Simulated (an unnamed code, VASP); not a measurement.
SiS4: VASP beside the unnamed code

```
Si S
1.0
     4.48991    0.00000    0.00000
     0.00000    4.48991    0.00000
     0.00000    0.00000    4.48991
Si S
1 4
Direct
  0.50000 0.50000 0.50000
  0.00000 0.50000 0.50000
  0.50000 0.00000 0.50000
  0.50000 0.50000 0.00000
  0.00000 0.00000 0.00000
```

Alike in both runs: functional PBE; k mesh 8 × 8 × 8; occupations gaussian, width 0.1 eV; no spin polarisation.

The unnamed code relaxed the structure, and its values are those at the end. VASP's run is a single point on that final structure, the one shown.

```csv
,VASP,unnamed code
version,VASP 6.6.1,unnamed code
potentials or method,"VASP PAW PBE potentials, release 64 (Si, S)","scalar-relativistic, plane waves, PAW"
plane-wave cutoff (eV),500,420
valence electrons in the cell,28,28
```

|  | VASP | unnamed code | unnamed code less VASP |
| --- | --- | --- | --- |
| gap on the k mesh at the Fermi level (eV) | none | none | - |
| pressure (GPa) | -0.2 | 0.0 | +0.18 |

A gap of «none» marks a metal or a gap that the smearing closes.

Cost of the runs:

- unnamed code: 7.9 s of wall time on 1 thread of an Intel Xeon 6975P-C (Granite Rapids), started by `dft run input.yaml --threads 1 --pin off --max-ram 2560MiB --backend cpu --events-out ev --progress --plain --runs-dir out`.

Each time is that of a single run on a host shared with other jobs, which can slow it. The unnamed code's time covers its whole relaxation, of 4 steps. The unnamed code was a development build. These times show the scale of the cost.
